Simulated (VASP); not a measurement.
## SnTe: single point with PBEsol

The system is SnTe.

```
Te Sn
1.0
    12.56900    0.00000    0.00000
     0.00000   12.56900    0.00000
     0.00000    0.00000   12.56900
Te Sn
32 32
Cartesian
  3.1422 0.0000 0.0000
  3.1422 0.0000 6.2845
  3.1422 6.2845 0.0000
  3.1422 6.2845 6.2845
  9.4267 0.0000 0.0000
  9.4267 0.0000 6.2845
  9.4267 6.2845 0.0000
  9.4267 6.2845 6.2845
  0.0000 3.1422 0.0000
  0.0000 3.1422 6.2845
  0.0000 9.4267 0.0000
  0.0000 9.4267 6.2845
  6.2845 3.1422 0.0000
  6.2845 3.1422 6.2845
  6.2845 9.4267 0.0000
  6.2845 9.4267 6.2845
  0.0000 0.0000 3.1422
  0.0000 0.0000 9.4267
  0.0000 6.2845 3.1422
  0.0000 6.2845 9.4267
  6.2845 0.0000 3.1422
  6.2845 0.0000 9.4267
  6.2845 6.2845 3.1422
  6.2845 6.2845 9.4267
  3.1422 3.1422 3.1422
  3.1422 3.1422 9.4267
  3.1422 9.4267 3.1422
  3.1422 9.4267 9.4267
  9.4267 3.1422 3.1422
  9.4267 3.1422 9.4267
  9.4267 9.4267 3.1422
  9.4267 9.4267 9.4267
  0.0000 0.0000 0.0000
  0.0000 0.0000 6.2845
  0.0000 6.2845 0.0000
  0.0000 6.2845 6.2845
  6.2845 0.0000 0.0000
  6.2845 0.0000 6.2845
  6.2845 6.2845 0.0000
  6.2845 6.2845 6.2845
  3.1422 3.1422 0.0000
  3.1422 3.1422 6.2845
  3.1422 9.4267 0.0000
  3.1422 9.4267 6.2845
  9.4267 3.1422 0.0000
  9.4267 3.1422 6.2845
  9.4267 9.4267 0.0000
  9.4267 9.4267 6.2845
  3.1422 0.0000 3.1422
  3.1422 0.0000 9.4267
  3.1422 6.2845 3.1422
  3.1422 6.2845 9.4267
  9.4267 0.0000 3.1422
  9.4267 0.0000 9.4267
  9.4267 6.2845 3.1422
  9.4267 6.2845 9.4267
  0.0000 3.1422 3.1422
  0.0000 3.1422 9.4267
  0.0000 9.4267 3.1422
  0.0000 9.4267 9.4267
  6.2845 3.1422 3.1422
  6.2845 3.1422 9.4267
  6.2845 9.4267 3.1422
  6.2845 9.4267 9.4267
```

* Program: VASP 6.6.1
* Task: single point
* Functional: PBEsol
* Potentials or basis: VASP PAW PBE potentials, release 64 (Te, Sn_d)
* Cutoff: 520 eV
* k mesh: 1 × 1 × 1, shifted
* Occupations: fermi-dirac, width 0.05 eV
* Spin: no spin polarisation
* Dipole correction: no
* Further INCAR settings: LREAL = Auto; ALGO = Normal; EDIFF = 1e-07; NBANDS = 358; ISYM = 0

- Pressure: 0.3 GPa
- Band gap on the k mesh: 0.75 eV

Levels at points of the mesh, in eV from the valence-band top:
```csv
k point,band 318,band 319,band 320,band 321,band 322,band 323
"(0.25, 0.25, 0.25)",0.00,0.00,0.00,0.75,0.75,0.75
```

Run time: 5.6 min on 1 × NVIDIA H100 80GB with 1 thread of AMD EPYC 7R13 Processor (Zen 3) (shared host), peak memory 3.1 GiB.

Caveat: semilocal functionals underestimate gaps, and a narrow one can read as zero; the PAW data sets were made with another functional, which shifts forces and pressure a little; spin-orbit coupling is left out, which moves the levels of the heavy elements; a shifted mesh leaves out Γ, where band edges can lie. A k mesh can miss the band edges.
